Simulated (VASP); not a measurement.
# AcSb (F-43m) in VASP: notebook

AcSb is run at these levels: PBEsol+D4, PBEsol; tasks: single point.

All numbers are computed with VASP 6.6.1; they aren't measurements. Logs are shortened: lines on timing, memory, paths and dates and some standing lists are left out, and cuts for length are marked.

### Step 1. The cell of the first run

It takes space group F-43m (No. 216, cubic). The conventional cell has a = 7.425 Å, b = 7.425 Å, c = 7.425 Å, α = 90.00°, β = 90.00°, γ = 90.00°. Within 4.2 Å of Ac (site symmetry -43m) lie 4 Sb at 3.22 Å. Sb (site symmetry -43m) has 4 Ac at 3.22 Å within 4.2 Å.

### Step 2. Single point, PBEsol+D4

INCAR

```
SYSTEM = AcSb
PREC     = Accurate       ! precision mode
ENCUT    = 500            ! plane-wave cutoff, eV
EDIFF    = 1E-6           ! SCF threshold, eV
ISMEAR   = -5             ! smearing method
SIGMA    = 0.1            ! smearing width, eV
LREAL    = .FALSE.        ! projectors in reciprocal space
LASPH    = .TRUE.         ! aspherical terms in the spheres
NELM     = 200            ! most SCF steps
ALGO     = Normal         ! electronic algorithm
ISIF     = 2              ! what is computed and relaxed
LWAVE    = .FALSE.        ! write WAVECAR
LCHARG   = .TRUE.         ! write CHGCAR
GGA      = PS             ! functional
IVDW     = 13             ! dispersion correction
LELF     = .TRUE.         ! ELF
LVHAR    = .TRUE.       
NBANDS   = 15             ! bands
GGA_COMPAT= .FALSE.      
LMAXMIX  = 6              ! l up to which the mixer works
```

KPOINTS

```
regular mesh
0
G
  6 6 6
  0 0 0
```

POSCAR

```
AcSb
1.0
    0.0000000000      3.7124103025      3.7124103025
    3.7124103025      0.0000000000      3.7124103025
    3.7124103025      3.7124103025      0.0000000000
Ac Sb
1 1
Direct
    0.0000000000      0.0000000000      0.0000000000
    0.2500000000      0.2500000000      0.2500000000
```

Potentials or basis: VASP PAW PBE potentials, release 64 (Ac, Sb).

On the command line:

```
$ cat potpaw_PBE.64/Ac/POTCAR potpaw_PBE.64/Sb/POTCAR > POTCAR
$ mpirun -np 1 vasp_std > vasp.out
```

OUTCAR:

```text
SYSTEM = AcSb
   PREC = Accurate
   ENCUT = 500
   EDIFF = 1E-6
   ISMEAR = -5
   LREAL = .FALSE.
   LASPH = .TRUE.
   NELM = 200
   ISIF = 2
   GGA = PS
   IVDW = 13

 ion  position               nearest neighbor table
   1  0.000  0.000  0.000-   2 3.22   2 3.22   2 3.22   2 3.22
   2  0.250  0.250  0.250-   1 3.22   1 3.22   1 3.22   1 3.22

  LATTYP: Found a face centered cubic cell.
 ALAT       =     7.4248206050

  Lattice vectors:

 A1 = (   0.0000000000,   3.7124103025,   3.7124103025)
 A2 = (   3.7124103025,   0.0000000000,   3.7124103025)
 A3 = (   3.7124103025,   3.7124103025,   0.0000000000)

Analysis of symmetry for initial positions (statically):
=====================================================================
 Subroutine PRICEL returns:
 Original cell was already a primitive cell.

 Routine SETGRP: Setting up the symmetry group for a
 face centered cubic supercell.

 Subroutine GETGRP returns: Found 24 space group operations
 (whereof 24 operations were pure point group operations)
 out of a pool of 48 trial point group operations.

The static configuration has the point symmetry T_d .

Analysis of symmetry for dynamics (positions and initial velocities):
=====================================================================
 Subroutine PRICEL returns:
 Original cell was already a primitive cell.

 Routine SETGRP: Setting up the symmetry group for a
 face centered cubic supercell.

 Subroutine GETGRP returns: Found 24 space group operations
 (whereof 24 operations were pure point group operations)
 out of a pool of 48 trial point group operations.

The dynamic configuration has the point symmetry T_d .

 Subroutine INISYM returns: Found 24 space group operations
 (whereof 24 operations are pure point group operations),
 and found     1 'primitive' translations

----------------------------------------------------------------------------------------

                                     Primitive cell

  volume of cell :     102.3288

  direct lattice vectors                    reciprocal lattice vectors
     0.000000000  3.712410302  3.712410302    -0.134683389  0.134683389  0.134683389
     3.712410302  0.000000000  3.712410302     0.134683389 -0.134683389  0.134683389
     3.712410302  3.712410302  0.000000000     0.134683389  0.134683389 -0.134683389

  length of vectors
     5.250140999  5.250140999  5.250140999     0.233278472  0.233278472  0.233278472

  position of ions in fractional coordinates (direct lattice)
     0.000000000  0.000000000  0.000000000
     0.250000000  0.250000000  0.250000000

  ion indices of the primitive-cell ions
   primitive index   ion index
                 1           1
[... 81 lines left out ...]
   ISMEAR =    -5;   SIGMA  =   0.10  broadening in eV -4-tet -1-fermi 0-gaus
   EFERMI_NEDOS =   21; number of points for ismear=-14 and -15
   IALGO  =     38    algorithm
   IMIX   =      4    mixing-type and parameters
     AMIX     =   0.40;   BMIX     =  1.00
     AMIX_MAG =   1.60;   BMIX_MAG =  1.00
  volume/ion in A,a.u.               =      51.16       345.27
  Fermi-wavevector in a.u.,A,eV,Ry     =   0.881960  1.666663 10.583337  0.777853
  Thomas-Fermi vector in A             =   2.002527
   LORBIT       =      0    0 simple, 1 ext, 2 COOP (PROOUT), +10 PAW based schemes
   GGA     = PS    functional components
   LHFCALC =     F    Hartree Fock is set to
   AEXX    =    0.0000 exact exchange contribution
   IVDW    =    13    specifies the selected vdW correction
   LEPSILON=     F    determine dielectric tensor
   LRPA    =     F    only Hartree local field effects (RPA)
 non-spin polarized calculation
 Fermi weights with tetrahedron method with Bloechl corrections
  energy-cutoff  :      500.00
  volume of cell :      102.33
 maximum number of plane-waves:      2637
 NGX is ok and might be reduce to    40
   NGX = 19   NGY = 19   NGZ = 19

 number of electron      15.9999999 magnetization

 Free energy of the ion-electron system (eV)
  ---------------------------------------------------
  ext. energy  EPLUGINS =         0.00000000
  ---------------------------------------------------
  free energy    TOTEN  =       -10.27788297 eV

  energy without entropy =      -10.27788297  energy(sigma->0) =      -10.27788297

 E-fermi :   2.8806     XC(G=0):  -7.9417

 val. band max:        2.8725728591   @ k =  -0.3333   0.5000   0.1667
 cond. band min:       4.1304079153   @ k =  -0.3333   0.5000   0.1667
 fundamental gap:      1.2578350562
 Fermi energy:         2.8805685960

 k-point     1 :       0.0000    0.0000    0.0000
  band No.  band energies     occupation
      1     -32.1665      2.00000
      2     -11.8582      2.00000
      3     -11.8582      2.00000
      4     -11.8582      2.00000
      5      -5.1316      2.00000
      6       1.8733      2.00000
      7       1.8733      2.00000
      8       1.8733      2.00000
      9       4.2211      0.00000
     10       5.5940      0.00000
     11       5.5940      0.00000
     12       7.2835      0.00000
     13       7.2835      0.00000
     14       7.2835      0.00000
[... 257 lines left out ...]
      2     -12.0393      2.00000
      3     -11.9296      2.00000
      4     -11.9136      2.00000
      5      -4.3665      2.00000
      6       1.2421      2.00000
      7       2.2067      2.00000
      8       2.8726      2.00000
      9       4.1304      0.00000
     10       5.4486      0.00000
     11       6.2226      0.00000
     12       6.6235      0.00000
     13       7.6096      0.00000
     14       7.9482      0.00000
     15       8.0737      0.00000

------------------------ aborting loop because EDIFF is reached ----------------------------------------

  DFT-D4 for vdW energy calculation

  Edisp (eV):   -0.63999

  FORCE on cell =-STRESS in cart. coord.  units (eV):
  Direction    XX          YY          ZZ          XY          YZ          ZX
  --------------------------------------------------------------------------------------
  -------------------------------------------------------------------------------------
  Total      -1.65365    -1.65365    -1.65365     0.00000    -0.00000     0.00000
  in kB     -25.89139   -25.89139   -25.89139     0.00000    -0.00000     0.00000
  external pressure =      -25.89 kB  Pullay stress =        0.00 kB

 VOLUME and BASIS-vectors are now :
 -----------------------------------------------------------------------------
  energy-cutoff  :      500.00
  volume of cell :      102.33
      direct lattice vectors                 reciprocal lattice vectors
     0.000000000  3.712410302  3.712410302    -0.134683389  0.134683389  0.134683389
     3.712410302  0.000000000  3.712410302     0.134683389 -0.134683389  0.134683389
     3.712410302  3.712410302  0.000000000     0.134683389  0.134683389 -0.134683389

 POSITION                                       TOTAL-FORCE (eV/Angst)
 -----------------------------------------------------------------------------------
      0.00000      0.00000      0.00000         0.000000      0.000000      0.000000
      1.85621      1.85621      1.85621        -0.000000     -0.000000     -0.000000
 -----------------------------------------------------------------------------------
    total drift:                               -0.000000     -0.000000     -0.000000

  FREE ENERGIE OF THE ION-ELECTRON SYSTEM (eV)
  ---------------------------------------------------
  free  energy   TOTEN  =       -10.9178705065 eV

  energy  without entropy=      -10.9178705065  energy(sigma->0) =      -10.91787051
```

stdout:

```text
POSCAR found type information on POSCAR AcSb
 POSCAR found :  2 types and       2 ions
 scaLAPACK will be used
 -----------------------------------------------------------------------------
|                                                                             |
|                                                                             |
|     You enforced a specific xc type in the INCAR file but a different       |
|     I HOPE YOU KNOW WHAT YOU ARE DOING!                                     |
|                                                                             |
 -----------------------------------------------------------------------------

 LDA part: xc-table for (Slater+PW92), standard interpolation
 POSCAR, INCAR and KPOINTS ok, starting setup
 FFT: planning ... GRIDC
 FFT: planning ... GRID_SOFT
 FFT: planning ... GRID
 WAVECAR not read
 entering main loop
```

Wall time 31 s (1 thread of Intel Xeon Platinum 8259CL at 2.50GHz (Skylake/Cascade Lake), shared host); peak memory 0.26 GiB.

What came out:

```yaml
Free_energy: -10.9179 eV
Pressure: -2.6 GPa
Band_gap_on_the_k_mesh: 1.26 eV
Dispersion_energy_per_atom: -0.320 eV
```

Caveat: the PAW data sets were made with another functional, which shifts forces and pressure a little; spin-orbit coupling is left out, which moves the levels of the heavy elements.

(Part 1 of 2 ends here.)
